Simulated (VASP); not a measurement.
A run of VASP 6.6.1 is set up as follows.

The input INCAR:

```
SYSTEM = Hg3GeO
PREC = Accurate
ENCUT = 600
EDIFF = 1E-6
ISMEAR = 0
SIGMA = 0.15
LREAL = .FALSE.
LASPH = .TRUE.
NELM = 120
ALGO = Normal
ISIF = 2
LWAVE = .FALSE.
LCHARG = .FALSE.
GGA = PE
NBANDS = 36
GGA_COMPAT = .FALSE.
```

File KPOINTS:

```
regular mesh
0
G
  3 3 3
  0 0 0
```

File POSCAR:

```
Hg3GeO
1.0
    4.0767872460      0.0000000000      0.0000000000
    0.0000000000      5.2418082527      0.0000000000
    0.0000000000      0.0000000000      5.5843016324
Ge Hg O
1 3 1
Direct
    0.0000000000      0.0000000000      0.0000000000
    0.0000000000      0.5000000000      0.5000000000
    0.5000000000      0.5000000000      0.0000000000
    0.5000000000      0.0000000000      0.5000000000
    0.5000000000      0.5000000000      0.5000000000
```

Potentials or basis: VASP PAW PBE potentials, release 64 (Ge_d, Hg, O).

Command:

```bash
$ cat potpaw_PBE.64/Ge_d/POTCAR potpaw_PBE.64/Hg/POTCAR potpaw_PBE.64/O/POTCAR > POTCAR
$ mpirun -np 1 vasp_std > vasp.out
```

(1) Estimate the pressure.

(2) Predict the band gap on the k mesh.

## Answers

(1) 0.6 GPa.

(2) zero (bands 28 and 29 overlap by 1.19 eV).

Caveat: the k points lie up to 0.51 Å⁻¹ apart, too coarse for converged energies and pressures of a metal; spin-orbit coupling is left out, which moves the levels of the heavy elements.

The PBE single point behind this (5 atoms in its input) needed 39 s of wall time on one MPI rank of Intel Xeon 8481C. The host was shared with other jobs.
